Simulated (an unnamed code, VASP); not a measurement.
## Si in VASP and in the unnamed code

```
Si
1.0
     0.00000    5.43000    5.43000
     5.43000    0.00000    5.43000
     5.43000    5.43000    0.00000
Si
17
Direct
  0.99986 0.00031 0.00016
  0.12391 0.12516 0.12483
  0.00295 0.00335 0.49716
  0.12449 0.12511 0.62644
  0.00282 0.49743 0.00311
  0.12450 0.62656 0.12489
  0.00286 0.49737 0.49720
  0.13144 0.62317 0.62293
  0.49633 0.00383 0.00374
  0.62621 0.12524 0.12500
  0.49697 0.00321 0.49733
  0.62270 0.13156 0.62350
  0.49698 0.49751 0.00305
  0.62258 0.62362 0.13157
  0.50005 0.50014 0.50016
  0.62283 0.62313 0.62299
  0.74993 0.75040 0.75029
```

Alike in both runs: functional PBE; k mesh 2 × 2 × 2; occupations gaussian, width 0.02 eV; no spin polarisation.

The unnamed code relaxed the structure, and its values are those at the end. VASP's run is a single point on that final structure, the one shown.

|  | VASP | unnamed code |
| --- | --- | --- |
| version | VASP 6.6.1 | unnamed code |
| potentials or method | VASP PAW PBE potentials, release 64 (Si) | scalar-relativistic, plane waves, PAW |
| plane-wave cutoff (eV) | 520 | 420 |
| valence electrons in the cell | 68 | 68 |

```tsv
	VASP	unnamed code	unnamed code less VASP
rms of the force components (eV/Å)	0.007	0.007	-0.0006
```

The k mesh is coarse, so the values compare programs but aren't converged.

Run times:

- unnamed code: 21 s of wall time on 1 thread of an Arm Neoverse V1, started by `dft run input.yaml --threads 1 --pin off --max-ram 3072MiB --backend cpu --events-out ev --progress --plain --runs-dir out`.

Each run was timed once on a shared host, so it is rough. The unnamed code's time covers its whole relaxation, of 4 steps. The unnamed code was a development build. These times show the scale of the cost.
